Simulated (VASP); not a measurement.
The system is TiHg3Sb2.

```xyz
6
Lattice="5.7353 0.0000 0.0000 -2.8677 4.9669 0.0000 0.0000 0.0000 5.4739" Properties=species:S:1:pos:R:3 pbc="T T T"
Ti    0.0000    0.0000    0.0000
Hg    2.8677    0.0000    2.7369
Hg    1.4338    2.4835    2.7369
Hg   -1.4338    2.4835    2.7369
Sb    0.0000    3.3113    0.0000
Sb    2.8677    1.6556    0.0000
```

The cell was generated, and may not be a known phase.

```yaml
Program: VASP 6.6.1
Task: relaxation of cell and atoms
Functional: PBE
Potentials_or_basis: VASP PAW PBE potentials, release 64 (Ti_sv, Hg, Sb)
Cutoff: 600 eV
k_mesh: 6 × 6 × 4
Occupations: gaussian, width 0.1 eV
Spin: no spin polarisation
```

At the start: pressure 0.2 GPa; volume 25.99 Å³/atom.

Problem. Where does the relaxation end?

Solution. Over 7 steps the energy falls by 36.0 meV/atom and the volume is 26.45 Å³/atom (+1.8 %); space group P6/mmm (No. 191, to 0.1 Å) before and after.

Step by step:
| step | energy change (eV) | largest force (eV/Å) | pressure (GPa) | volume (Å³) |
| --- | --- | --- | --- | --- |
| 1 | 0.0000 | 0.0000 | 0.18 | 155.93 |
| 2 | -0.1627 | 0.0000 | 0.16 | 156.46 |
| 3 | -0.2107 | 0.0000 | 0.56 | 156.68 |
| 4 | -0.2121 | 0.0000 | 0.71 | 156.71 |
| 5 | -0.2122 | 0.0000 | 0.68 | 156.71 |
| 6 | -0.2152 | 0.0000 | -0.35 | 159.74 |
| 7 | -0.2163 | 0.0000 | -0.03 | 158.68 |

Final structure:
```cif
data_structure
_symmetry_space_group_name_H-M 'P 1'
_symmetry_Int_Tables_number 1
_cell_length_a 5.5759
_cell_length_b 5.5759
_cell_length_c 5.8934
_cell_angle_alpha 90.000
_cell_angle_beta 90.000
_cell_angle_gamma 120.000
_cell_volume 158.68
loop_
_atom_site_label
_atom_site_type_symbol
_atom_site_fract_x
_atom_site_fract_y
_atom_site_fract_z
_atom_site_occupancy
Ti1 Ti 0.00000 0.00000 0.00000 1
Hg1 Hg 0.50000 0.00000 0.50000 1
Hg2 Hg 0.50000 0.50000 0.50000 1
Hg3 Hg 0.00000 0.50000 0.50000 1
Sb1 Sb 0.33333 0.66667 0.00000 1
Sb2 Sb 0.66667 0.33333 0.00000 1
```

The PBE cell relaxation behind this (6 atoms in its input) took 54 min (wall time) on one MPI rank of Intel Xeon Platinum 8375C (Ice Lake). Launch command: `mpirun -np 1 vasp_std > vasp.out`. The host was shared, so the time is rough.
